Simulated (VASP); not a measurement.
Wanted: the native input for a VASP 6.6.1 run.

| Property | Result |
| --- | --- |
| Task | single point |
| Functional | PBEsol |
| Potentials or basis | VASP PAW PBE potentials, release 64 (C, Br) |
| Cutoff | 600 eV |
| k mesh | 8 × 8 × 5 |
| Occupations | methfessel-paxton, width 0.02 eV |
| Spin | no spin polarisation |
| Dipole correction | no |
| Further INCAR settings | ALGO = Normal; EDIFF = 1e-06; NBANDS = 16 |

The structure of CBr2 lies in POSCAR:

```
CBr2
1.0
    3.4340963605      0.0000000000      0.0000000000
   -1.7170481802      2.9740146872      0.0000000000
    0.0000000000      0.0000000000      6.1456198143
C Br
1 2
Direct
    0.0000000000      0.0000000000      0.0000000000
    0.3333333333      0.6666666667      0.2246861843
    0.6666666667      0.3333333333      0.7753138157
```

The input as run:

INCAR

```
SYSTEM = CBr2
  ALGO = Normal
  EDIFF = 1E-6
  ENCUT = 600
  GGA = PS
  GGA_COMPAT = .False.
  ISIF = 2
  ISMEAR = 1
  LASPH = .True.
  LCHARG = .False.
  LREAL = .False.
  LWAVE = .False.
  NBANDS = 16
  NELM = 120
  PREC = Accurate
  SIGMA = 0.02
```

KPOINTS

```
k-points
0
Gamma
  8 8 5
  0 0 0
```

Potentials or basis: VASP PAW PBE potentials, release 64 (C, Br).

Launch:

```console
$ cat potpaw_PBE.64/C/POTCAR potpaw_PBE.64/Br/POTCAR > POTCAR
$ mpirun -np 1 vasp_std > vasp.out
```

It gave:

The pressure is 0.0 GPa and the largest force is 0.008 eV/Å. The band gap on the k mesh is 1.22 eV (least direct gap 1.56 eV).

Caveat: the PAW data sets were made with another functional, which shifts forces and pressure a little; this functional lacks dispersion, which binds layers or chains, so the pressure and a relaxed spacing across them are unreliable.

Run time: 22 s on 1 thread of Intel(R) Xeon(R) Processor (Emerald Rapids), with other jobs on the host, peak memory 0.21 GiB.
